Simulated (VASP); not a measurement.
Input of a VASP 6.6.1 run:

INCAR

```
PREC = Accurate ; ENCUT = 520
EDIFF = 1E-7 ; ISMEAR = 0
SIGMA = 0.05 ; LREAL = False
LASPH = True ; NELM = 150
ALGO = Normal ; ISIF = 2
LWAVE = False ; LCHARG = True
LMAXMIX = 4 ; LDAU = True
LDAUTYPE = 2 ; LDAUL = 2 -1
LDAUU = 4 0 ; LDAUJ = 0 0
LDAUPRINT = 1 ; GGA = PE
IVDW = 12 ; LELF = True
LVHAR = True ; NBANDS = 19
```

File KPOINTS:

```
Automatic mesh
0
Gamma
  12 12 12
```

POSCAR

```
TiO2
1.0
    1.4335374938      0.8276532579      4.9575549303
   -1.4335374938      0.8276532579      4.9575549303
    0.0000000000     -1.6553065159      4.9575549303
Ti O
1 2
Direct
    0.0000000000      0.0000000000      0.0000000000
    0.6017580785      0.6017580785      0.6017580785
    0.3982419215      0.3982419215      0.3982419215
```

Potentials or basis: VASP PAW PBE potentials, release 64 (Ti_sv, O).

Command:

```sh
$ cat potpaw_PBE.64/Ti_sv/POTCAR potpaw_PBE.64/O/POTCAR > POTCAR
$ mpirun -np 1 vasp_std > vasp.out
```

**Question.** What does it give for the band gap on the k mesh?

**Answer.** 3.47 eV (least direct gap 3.76 eV).

**Question.** Predict the pressure.

**Answer.** 27.7 GPa.

**Question.** What does it give for the dispersion energy per atom?

**Answer.** -0.211 eV.

Forces in eV/Å, atoms in the order of the input:
```
Ti   0.000  0.000  0.000
O    0.000  0.000 -1.627
O    0.000  0.000  1.627
```

Caveat: the stress differs along the axes, from 13 to 35 GPa; forces of over 1 eV/Å act on the atoms, so gaps and moduli don't describe the material at rest. A k mesh can miss the band edges.

The PBE+D3(BJ)+U single point behind this (3 atoms in its input) took 2.4 min of wall time on one MPI rank of Intel Xeon 6975P-C (Granite Rapids). The host was shared with other jobs, which can slow a run.
